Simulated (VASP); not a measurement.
# Pb (P6_3/mmc) in VASP: further runs

Runs on Pb. Level: PBEsol. Tasks: single point, relaxation of cell and atoms.

All numbers are computed with VASP 6.6.1; they aren't measurements. Logs are shortened: lines on timing, memory, paths and dates and some standing lists are left out, and cuts for length are marked.

**1. The cell of the first run**

The structure is hexagonal, space group P6_3/mmc (No. 194). The conventional cell has a = 3.254 Å, b = 3.254 Å, c = 5.149 Å, α = 90.00°, β = 90.00°, γ = 120.00°. Pb (site symmetry -6m2) has 12 Pb at 3.19 to 3.25 Å within 4.2 Å.

This isn't the form of Pb at room conditions, which is fcc.

**2. Single point, PBEsol**

INCAR

```
SYSTEM = Pb
PREC = Accurate
ENCUT = 500
EDIFF = 1E-6
ISMEAR = 1
SIGMA = 0.1
LREAL = .FALSE.
LASPH = .TRUE.
NELM = 120
ALGO = Normal
ISIF = 2
LWAVE = .FALSE.
LCHARG = .FALSE.
GGA = PS
NBANDS = 21
GGA_COMPAT = .FALSE.
```

KPOINTS

```
Automatic mesh
0
G
  7 7 4
  0 0 0
```

POSCAR

```
Pb
1.0
    3.2535308739      0.0000000000      0.0000000000
   -1.6267654369      2.8176403888      0.0000000000
    0.0000000000      0.0000000000      5.1490884824
Pb
2
Direct
    0.3333333333      0.6666666667      0.2500000000
    0.6666666667      0.3333333333      0.7500000000
```

Potentials or basis: VASP PAW PBE potentials, release 64 (Pb_d).

Run with:

```sh
> cat potpaw_PBE.64/Pb_d/POTCAR > POTCAR
> mpirun -np 1 vasp_std > vasp.out
```

OUTCAR:

```text
SYSTEM = Pb
   PREC = Accurate
   ENCUT = 500
   EDIFF = 1E-6
   ISMEAR = 1
   LREAL = .FALSE.
   LASPH = .TRUE.
   NELM = 120
   ISIF = 2
   GGA = PS

 ion  position               nearest neighbor table
   1  0.333  0.667  0.250-   2 3.19   2 3.19   2 3.19   2 3.19   2 3.19   2 3.19
   2  0.667  0.333  0.750-   1 3.19   1 3.19   1 3.19   1 3.19   1 3.19   1 3.19

  LATTYP: Found a hexagonal cell.
 ALAT       =     3.2535308739
 C/A-ratio  =     1.5826155282

  Lattice vectors:

 A1 = (   3.2535308739,   0.0000000000,   0.0000000000)
 A2 = (  -1.6267654369,   2.8176403888,   0.0000000000)
 A3 = (   0.0000000000,   0.0000000000,   5.1490884824)

Analysis of symmetry for initial positions (statically):
=====================================================================
 Subroutine PRICEL returns:
 Original cell was already a primitive cell.

 Routine SETGRP: Setting up the symmetry group for a
 hexagonal supercell.

 Subroutine GETGRP returns: Found 24 space group operations
 (whereof 12 operations were pure point group operations)
 out of a pool of 24 trial point group operations.

The static configuration has the point symmetry D_3d.
 The point group associated with its full space group is D_6h.

Analysis of symmetry for dynamics (positions and initial velocities):
=====================================================================
 Subroutine PRICEL returns:
 Original cell was already a primitive cell.

 Routine SETGRP: Setting up the symmetry group for a
 hexagonal supercell.

 Subroutine GETGRP returns: Found 24 space group operations
 (whereof 12 operations were pure point group operations)
 out of a pool of 24 trial point group operations.

The dynamic configuration has the point symmetry D_3d.
 The point group associated with its full space group is D_6h.

 Subroutine INISYM returns: Found 24 space group operations
 (whereof 12 operations are pure point group operations),
 and found     1 'primitive' translations

----------------------------------------------------------------------------------------

                                     Primitive cell

  volume of cell :      47.2031

  direct lattice vectors                    reciprocal lattice vectors
     3.253530874  0.000000000  0.000000000     0.307358387  0.177453447  0.000000000
    -1.626765437  2.817640389  0.000000000     0.000000000  0.354906894  0.000000000
     0.000000000  0.000000000  5.149088482     0.000000000  0.000000000  0.194209131

  length of vectors
     3.253530874  3.253530874  5.149088482     0.354906894  0.354906894  0.194209131

  position of ions in fractional coordinates (direct lattice)
     0.333333333  0.666666667  0.250000000
     0.666666667  0.333333333  0.750000000

  ion indices of the primitive-cell ions
   primitive index   ion index
                 1           1
                 2           2

----------------------------------------------------------------------------------------

 KPOINTS: Automatic mesh

Automatic generation of k-mesh.
 Grid dimensions read from file:
 generate k-points for:    7    7    4

 Generating k-lattice:

  Cartesian coordinates                     Fractional coordinates (reciprocal lattice)
     0.043908341  0.025350492  0.000000000     0.142857143  0.000000000  0.000000000
     0.000000000  0.050700985  0.000000000     0.000000000  0.142857143  0.000000000
     0.000000000  0.000000000  0.048552283     0.000000000  0.000000000  0.250000000

  Length of vectors
     0.050700985  0.050700985  0.048552283

  Shift w.r.t. Gamma in fractional coordinates (k-lattice)
     0.000000000  0.000000000  0.000000000

 Subroutine IBZKPT returns following result:
 ===========================================

 Found     24 irreducible k-points:

 Following reciprocal coordinates:
            Coordinates               Weight
  0.000000  0.000000  0.000000      1.000000
  0.142857  0.000000  0.000000      6.000000
  0.285714  0.000000  0.000000      6.000000
  0.428571  0.000000  0.000000      6.000000
  0.142857  0.142857  0.000000      6.000000
  0.285714  0.142857  0.000000     12.000000
[... 16 lines left out ...]
  0.428571  0.142857  0.500000      6.000000
  0.285714  0.285714  0.500000      6.000000
   k-points           NKPTS =     24   k-points in BZ     NKDIM =     24   number of bands    NBANDS=     21
   number of dos      NEDOS =    301   number of ions     NIONS =      2
   total plane-waves  NPLWV =  23040
   dimension x,y,z NGX =    24 NGY =   24 NGZ =   40
   dimension x,y,z NGXF=    48 NGYF=   48 NGZF=   80
   ions per type =               2
   NGX,Y,Z   is equivalent  to a cutoff of  12.26, 12.26, 12.91 a.u.
   NGXF,Y,Z  is equivalent  to a cutoff of  24.53, 24.53, 25.83 a.u.
 SYSTEM =  Pb
   PREC   = accura    normal or accurate (medium, high low for compatibility)
   ISTART =      0    job   : 0-new  1-cont  2-samecut
   ICHARG =      2    charge: 1-file 2-atom 10-const
   ISPIN  =      1    spin polarized calculation?
   LNONCOLLINEAR =      F non collinear calculations
   LSORBIT =      F    spin-orbit coupling
   LASPH  =      T    aspherical Exc in radial PAW
   ENCUT  =  500.0 eV  36.75 Ry    6.06 a.u.   5.93  5.93  9.39*2*pi/ulx,y,z
   NELM   =    120;   NELMIN=  2; NELMDL= -5     # of ELM steps
   EDIFF  = 0.1E-05   stopping-criterion for ELM
   LREAL  =      F    real-space projection
   EDIFFG = 0.1E-04   stopping-criterion for IOM
   NSW    =      0    number of steps for IOM
   IBRION =     -1    ionic relax: 0-MD 1-quasi-New 2-CG
   NFREE  =      0    steps in history (QN), initial steepest desc. (CG)
   ISIF   =      2    stress and relaxation
   ISYM   =      2    0-nonsym 1-usesym 2-fastsym
   POTIM  = 0.5000    time-step for ionic-motion
   TEBEG  =    0.0;   TEEND  =   0.0 temperature during run
   PSTRESS=    0.0 pullay stress
   NELECT =      28.0000    total number of electrons
   NUPDOWN=      -1.0000    fix difference up-down
   EMIN   =  10.00;   EMAX   =-10.00  energy-range for DOS
   EFERMI =   0.00;   METHOD = LEGACY
   ISMEAR =     1;   SIGMA  =   0.10  broadening in eV -4-tet -1-fermi 0-gaus
   EFERMI_NEDOS =   21; number of points for ismear=-14 and -15
   IALGO  =     38    algorithm
   IMIX   =      4    mixing-type and parameters
     AMIX     =   0.40;   BMIX     =  1.00
     AMIX_MAG =   1.60;   BMIX_MAG =  1.00
  volume/ion in A,a.u.               =      23.60       159.27
  Fermi-wavevector in a.u.,A,eV,Ry     =   1.375532  2.599378 25.743407  1.892087
  Thomas-Fermi vector in A             =   2.500859
   LORBIT       =      0    0 simple, 1 ext, 2 COOP (PROOUT), +10 PAW based schemes
   GGA     = PS    functional components
   LHFCALC =     F    Hartree Fock is set to
   AEXX    =    0.0000 exact exchange contribution
   IVDW    =     0    specifies the selected vdW correction
   LEPSILON=     F    determine dielectric tensor
   LRPA    =     F    only Hartree local field effects (RPA)
 non-spin polarized calculation
 Methfessel and Paxton  Order N= 1 SIGMA  =   0.10
  energy-cutoff  :      500.00
  volume of cell :       47.20
 maximum number of plane-waves:      1214
 NGX is ok and might be reduce to    24

 number of electron      27.9999989 magnetization

 Free energy of the ion-electron system (eV)
  ---------------------------------------------------
  ext. energy  EPLUGINS =         0.00000000
  ---------------------------------------------------
  free energy    TOTEN  =        -7.36114634 eV

  energy without entropy =       -7.36152954  energy(sigma->0) =       -7.36127408

 E-fermi :  10.2711     XC(G=0): -11.6077

 val. band max:       10.2197769884   @ k =   0.2857   0.0000   0.2500
 cond. band min:      10.4970266079   @ k =   0.4286   0.1429   0.0000
 fundamental gap:      0.2772496196
 Fermi energy:        10.2711084838

 k-point     1 :       0.0000    0.0000    0.0000
  band No.  band energies     occupation
      1      -7.1868      2.00000
      2      -6.9995      2.00000
      3      -6.9854      2.00000
      4      -6.9854      2.00000
      5      -6.9306      2.00000
      6      -6.9306      2.00000
[... 13 lines left out ...]
     20      20.7164      0.00000
     21      22.4137      0.00000

 k-point     2 :       0.1429    0.0000    0.0000
  band No.  band energies     occupation
      1      -7.1625      2.00000
      2      -7.0421      2.00000
      3      -6.9361      2.00000
      4      -6.9290      2.00000
      5      -6.9193      2.00000
      6      -6.8983      2.00000
[... 13 lines left out ...]
     20      21.4732      0.00000
     21      21.5674      0.00000

 k-point     3 :       0.2857    0.0000    0.0000
  band No.  band energies     occupation
      1      -7.2578      2.00000
      2      -7.0576      2.00000
      3      -7.0265      2.00000
      4      -6.9952      2.00000
      5      -6.8821      2.00000
      6      -6.7055      2.00000
[... 13 lines left out ...]
     20      19.9644      0.00000
     21      22.4967      0.00000

 k-point     4 :       0.4286    0.0000    0.0000
  band No.  band energies     occupation
      1      -7.3465      2.00000
      2      -7.1758      2.00000
      3      -7.0729      2.00000
      4      -7.0498      2.00000
      5      -6.7931      2.00000
      6      -6.7743      2.00000
[... 13 lines left out ...]
     20      19.0574      0.00000
     21      22.5958      0.00000

 k-point     5 :       0.1429    0.1429    0.0000
  band No.  band energies     occupation
      1      -7.1278      2.00000
      2      -7.1047      2.00000
      3      -7.0218      2.00000
      4      -6.9721      2.00000
      5      -6.8819      2.00000
      6      -6.8224      2.00000
[... 13 lines left out ...]
     20      20.1667      0.00000
     21      21.2817      0.00000
[... 382 lines left out ...]
     20      20.5664      0.00000
     21      23.2215      0.00000

 k-point    22 :       0.2857    0.1429    0.5000
  band No.  band energies     occupation
      1      -7.1738      2.00000
      2      -7.1738      2.00000
      3      -7.0251      2.00000
      4      -7.0251      2.00000
      5      -6.8066      2.00000
      6      -6.8066      2.00000
[... 13 lines left out ...]
     20      20.5746      0.00000
     21      21.8550      0.00000

 k-point    23 :       0.4286    0.1429    0.5000
  band No.  band energies     occupation
      1      -7.1855      2.00000
      2      -7.1855      2.00000
      3      -7.0795      2.00000
      4      -7.0795      2.00000
      5      -6.8108      2.00000
      6      -6.8108      2.00000
[... 13 lines left out ...]
     20      19.8884      0.00000
     21      20.6732      0.00000

 k-point    24 :       0.2857    0.2857    0.5000
  band No.  band energies     occupation
      1      -7.1614      2.00000
      2      -7.1614      2.00000
      3      -6.9213      2.00000
      4      -6.9213      2.00000
      5      -6.8365      2.00000
      6      -6.8365      2.00000
[... 13 lines left out ...]
     20      20.7127      0.00000
     21      21.5612      0.00000

------------------------ aborting loop because EDIFF is reached ----------------------------------------

  FORCE on cell =-STRESS in cart. coord.  units (eV):
  Direction    XX          YY          ZZ          XY          YZ          ZX
  --------------------------------------------------------------------------------------
  -------------------------------------------------------------------------------------
  Total        5.8196824      5.8196824      5.9298516      0.0000000     -0.0000000      0.0000000
  in kB      197.5327079    197.5327079    201.2720905      0.0000000     -0.0000000      0.0000000
  external PRESSURE =     198.7791688 kB  Pullay stress =       0.0000000 kB

 VOLUME and BASIS-vectors are now :
 -----------------------------------------------------------------------------
  energy-cutoff  :      500.00
  volume of cell :       47.20
      direct lattice vectors                 reciprocal lattice vectors
     3.253530874  0.000000000  0.000000000     0.307358387  0.177453447  0.000000000
    -1.626765437  2.817640389  0.000000000     0.000000000  0.354906894  0.000000000
     0.000000000  0.000000000  5.149088482     0.000000000  0.000000000  0.194209131

 POSITION                                       TOTAL-FORCE (eV/Angst)
 -----------------------------------------------------------------------------------
     -0.00000      1.87843      1.28727        -0.000000      0.000000      0.000000
      1.62677      0.93921      3.86182         0.000000     -0.000000      0.000000
 -----------------------------------------------------------------------------------
    total drift:                               -0.000000      0.000000      0.000000

  FREE ENERGIE OF THE ION-ELECTRON SYSTEM (eV)
  ---------------------------------------------------
  free  energy   TOTEN  =        -7.3611463431 eV

  energy  without entropy=       -7.3615295437  energy(sigma->0) =       -7.36127408
```

Run time: 12 s. Hardware: 1 thread of Intel Xeon 8481C, shared host; peak memory 0.16 GiB.

What came out:

| Item | Value |
| --- | --- |
| Free energy | -7.3611 eV |
| Pressure | 19.9 GPa |
| Band gap on the k mesh | zero (bands 14 and 15 overlap by 8.02 eV) |

Stress tensor (GPa, compression positive):
```
19.75  0.00  0.00
 0.00 19.75  0.00
 0.00  0.00 20.13
```

Caveat: the cell stands under pressure; the PAW data sets were made with another functional, which shifts forces and pressure a little; spin-orbit coupling is left out, which moves the levels of the heavy elements.

**3. Relaxation of cell and atoms, PBEsol, target pressure 20 GPa, at which the enthalpy is minimised**

This run uses another cell than the first one, of 30.32 Å³/atom.

INCAR

```
ALGO     = Normal         # electronic algorithm
EDIFF    = 1E-7           # SCF threshold, eV
EDIFFG   = -0.03          # ionic threshold
ENCUT    = 500            # plane-wave cutoff, eV
GGA      = PS             # functional
GGA_COMPAT= False        
IBRION   = 2              # ionic algorithm
ISIF     = 3              # what is computed and relaxed
ISMEAR   = 1              # smearing method
LASPH    = True           # aspherical terms in the spheres
LCHARG   = False          # write CHGCAR
LREAL    = False          # projectors in reciprocal space
LWAVE    = False          # write WAVECAR
NELM     = 120            # most SCF steps
NELMIN   = 4            
NSW      = 50             # ionic steps
PREC     = Accurate       # precision mode
PSTRESS  = 200.0        
SIGMA    = 0.1            # smearing width, eV
```

KPOINTS

```
k-points
0
Gamma
  7 7 4
```

POSCAR

```
Pb
1.0
    3.5000000000      0.0000000000      0.0000000000
   -1.7500000000      3.0310889132      0.0000000000
    0.0000000000      0.0000000000      5.7155000000
Pb
2
Direct
    0.3333333333      0.6666666667      0.2500000000
    0.6666666667      0.3333333333      0.7500000000
```

Potentials or basis: VASP PAW PBE potentials, release 64 (Pb_d).

Run with:

```sh
> cat potpaw_PBE.64/Pb_d/POTCAR > POTCAR
> mpirun -np 1 vasp_std > vasp.out
```

Wall time 2.5 min (1 thread of Intel Xeon 8481C, shared host); peak memory 0.2 GiB.

Results (log left out):

* Free energy: -7.3629 eV
* Relaxed volume: 23.58 Å³/atom
* Relaxed cell: a = 3.250 Å, b = 3.250 Å, c = 5.156 Å, α = 90.00°, β = 90.00°, γ = 120.00°
* Space group after relaxing (to 0.1 Å): P6_3/mmc (No. 194)
* Energy change on relaxing (the run minimises the enthalpy): +298.6 meV/atom
* Ionic steps: 7
* Pressure after relaxing: 20.1 GPa
* Band gap on the k mesh: zero (bands 14 and 15 overlap by 7.97 eV)

Stress tensor (GPa, compression positive):
```
20.15  0.00  0.00
 0.00 20.15  0.00
 0.00  0.00 19.97
```

Step by step:
```csv
step,energy change (eV),largest force (eV/Å),pressure (GPa),volume (Å³)
1,0.0000,0.0000,-0.96,60.63
2,6.4532,0.0000,138.45,32.06
3,0.4615,0.0000,16.78,48.40
4,0.5442,0.0000,18.76,47.65
5,0.6020,0.0000,20.11,47.17
6,0.5976,0.0000,20.10,47.16
7,0.5973,0.0000,20.09,47.16
```

Final structure:
```cif
data_structure
_symmetry_space_group_name_H-M 'P 1'
_symmetry_Int_Tables_number 1
_cell_length_a 3.2500
_cell_length_b 3.2500
_cell_length_c 5.1561
_cell_angle_alpha 90.000
_cell_angle_beta 90.000
_cell_angle_gamma 120.000
_cell_volume 47.16
loop_
_atom_site_label
_atom_site_type_symbol
_atom_site_fract_x
_atom_site_fract_y
_atom_site_fract_z
_atom_site_occupancy
Pb1 Pb 0.33333 0.66667 0.25000 1
Pb2 Pb 0.66667 0.33333 0.75000 1
```

Levels at points of the mesh, in eV from the Fermi level:
```csv
k point,band 11,band 12,band 13,band 14,band 15,band 16,band 17,band 18
"(0.00, 0.00, 0.00)",-13.76,-8.04,-5.50,6.70,6.70,9.16,9.16,9.20
"(0.00, 0.00, 0.50)",-12.11,-12.11,1.71,1.71,7.85,7.85,7.85,7.85
```

Caveat: the cell is relaxed towards a set pressure, so the run minimises the enthalpy, not the energy; the volume moved by over 15 % at a fixed basis, so the end points are rough; the PAW data sets were made with another functional, which shifts forces and pressure a little; spin-orbit coupling is left out, which moves the levels of the heavy elements.

**4. Single point, PBEsol**

This run uses another cell than the first one, of 27.37 Å³/atom.

INCAR

```
  ALGO = Normal
  EDIFF = 1E-6
  ENCUT = 500
  GGA = PS
  GGA_COMPAT = False
  ISIF = 2
  ISMEAR = 1
  LASPH = True
  LCHARG = False
  LREAL = False
  LWAVE = False
  NBANDS = 21
  NELM = 120
  PREC = Accurate
  SIGMA = 0.1
```

KPOINTS is that of step 3.

POSCAR

```
Pb
1.0
    3.4186723354      0.0000000000      0.0000000000
   -1.7093361677      2.9606570897      0.0000000000
    0.0000000000      0.0000000000      5.4079067007
Pb
2
Direct
    0.3333333333      0.6666666667      0.2500000000
    0.6666666667      0.3333333333      0.7500000000
```

Run with:

```sh
> cat potpaw_PBE.64/Pb_d/POTCAR > POTCAR
> mpirun -np 1 vasp_std > vasp.out
```

Run time: 24 s. Hardware: 1 thread of Intel Xeon 8481C, shared host; peak memory 0.18 GiB.

The run converged. Its results:

| Property | Result |
| --- | --- |
| Free energy | -7.9047 eV |
| Pressure | 4.9 GPa |
| Band gap on the k mesh | zero (bands 14 and 15 overlap by 6.84 eV) |

Stress tensor (GPa, compression positive):
```
4.85 0.00 0.00
0.00 4.85 0.00
0.00 0.00 5.06
```

Levels at points of the mesh, in eV from the Fermi level:
```tsv
k point	band 12	band 13	band 14	band 15	band 16	band 17
(0.00, 0.00, 0.00)	-7.97	-4.71	5.71	5.71	7.83	7.83
(0.00, 0.00, 0.50)	-11.15	1.30	1.30	6.72	6.72	6.72
```

Caveat: the cell stands under pressure; the PAW data sets were made with another functional, which shifts forces and pressure a little; spin-orbit coupling is left out, which moves the levels of the heavy elements.

**5. The runs side by side**

```csv
task,cell,gap on the mesh (eV),pressure (GPa)
single point,"a = 3.254, b = 3.254, c = 5.149 Å, angles 90.0, 90.0, 120.0°, 2 atoms",none,19.9
relaxation of cell and atoms,"relaxed to 20 GPa from a = 3.500, b = 3.500, c = 5.715 Å, angles 90.0, 90.0, 120.0°, 2 atoms",none,20.1
single point,"a = 3.419, b = 3.419, c = 5.408 Å, angles 90.0, 90.0, 120.0°, 2 atoms",none,4.9
```

Alike in all rows: level PBEsol; potentials or basis VASP PAW PBE potentials, release 64 (Pb_d); no spin polarisation; k mesh 7 × 7 × 4; cutoff (eV) 500; smearing methfessel-paxton 0.1 eV.

Caveats: the PAW data sets were made with another functional, which shifts forces and pressure a little; spin-orbit coupling is left out, which moves the levels of the heavy elements; the cell stands under pressure (at least some runs); the cell is relaxed towards a set pressure, so the run minimises the enthalpy, not the energy (at least some runs); the volume moved by over 15 % at a fixed basis, so the end points are rough (at least some runs).

Total energies depend on the potentials used, so only differences within one code and one set of settings carry meaning.

The gap in the log of VASP goes by the Fermi energy; the results here count the filled bands.